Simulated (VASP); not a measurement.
Here is a VASP 6.6.1 calculation.

Contents of INCAR:

```
ALGO = Normal ; EDIFF = 1E-6
ENCUT = 500 ; GGA = PE
GGA_COMPAT = False ; ISIF = 2
ISMEAR = 0 ; LASPH = True
LCHARG = False ; LREAL = False
LWAVE = False ; NBANDS = 34
NELM = 120 ; PREC = Accurate
SIGMA = 0.2
```

Contents of KPOINTS:

```
k-points
0
Gamma
  4 4 3
```

Contents of POSCAR:

```
Ag3BiAs
1.0
    4.5548146504      0.0000000000      0.0000000000
   -2.2774073252      3.9445851967      0.0000000000
    0.0000000000      0.0000000000      8.4219722176
Ag Bi As
3 1 1
Direct
    0.0000000000      0.0000000000      0.1767782610
    0.3333333333      0.6666666667      0.7318231153
    0.6666666667      0.3333333333      0.7318231153
    0.0000000000      0.0000000000      0.5101576789
    0.0000000000      0.0000000000      0.8774072694
```

Potentials or basis: VASP PAW PBE potentials, release 64 (Ag, Bi_d, As).

Launch:

```bash
$ cat potpaw_PBE.64/Ag/POTCAR potpaw_PBE.64/Bi_d/POTCAR potpaw_PBE.64/As/POTCAR > POTCAR
$ mpirun -np 1 vasp_std > vasp.out
```

Question: Predict the band gap on the k mesh.

Answer: Zero (an odd number of electrons rules out a gap without spin polarisation).

Question: What does it give for the largest force?

Answer: 0.031 eV/Å.

Question: What does it give for the pressure?

Answer: -0.1 GPa.

Forces on the atoms (eV/Å):
```
Ag   0.000  0.000  0.021
Ag   0.000  0.000 -0.007
Ag   0.000  0.000 -0.007
Bi   0.000  0.000  0.025
As   0.000  0.000 -0.031
```

Caveat: the k points lie up to 0.40 Å⁻¹ apart, too coarse for converged energies and pressures of a metal; spin-orbit coupling is left out, which moves the levels of the heavy elements.

Timing: the PBE single point behind this (5 atoms in its input) took 71 s of wall time on one MPI rank of Intel Xeon 8481C. The host was shared with other jobs, which can slow a run.
